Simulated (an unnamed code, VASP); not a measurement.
# One calculation of CdSe, two programs

```xyz
2
Lattice="2.9168 0.0000 0.0000 -1.4584 2.5260 0.0000 0.0000 0.0000 6.3213" Properties=species:S:1:pos:R:3 pbc="T T T"
Cd    0.0000    0.0000    3.1607
Se    0.0000    0.0000    0.0000
```

Alike in both runs: task relaxation of cell and atoms; functional PBE; k mesh 24 × 24 × 10; occupations gaussian, width 0.1 eV; no spin polarisation.

|  | VASP | unnamed code |
| --- | --- | --- |
| version | VASP 6.6.1 | unnamed code |
| potentials or method | VASP PAW PBE potentials, release 64 (Cd, Se) | scalar-relativistic, plane waves, PAW |
| plane-wave cutoff (eV) | 600 | 420 |
| valence electrons in the cell | 18 | 36 |

VASP gave:

- gap on the k mesh at the Fermi level, each at its own relaxed structure (eV): none
- relaxed volume (Å³/atom): 23.31
- relaxed length of the cell vector where the two differ most in proportion (Å): 2.957

Question: What did the unnamed code give for the same quantities?

Answer: gap on the k mesh at the Fermi level, each at its own relaxed structure (eV): none; relaxed volume (Å³/atom): 23.23; relaxed length of the cell vector where the two differ most in proportion (Å): 2.953.

A gap of «none» marks a metal or a gap that the smearing closes. VASP's potentials hold 18 valence electrons a cell and the unnamed code's 36, so a difference there can come from the potentials and not from the codes.

How long it took:

- unnamed code: 121 s of wall time on 1 thread of an Arm Neoverse V1, started by `dft run input.yaml --threads 1 --pin off --max-ram 2048MiB --backend cpu --events-out ev --progress --plain --runs-dir out`.

Each run was timed once on a host shared with other jobs, which can slow it. The unnamed code's time covers its whole relaxation, of 5 steps. The unnamed code was a development build. These times show the scale of the cost.
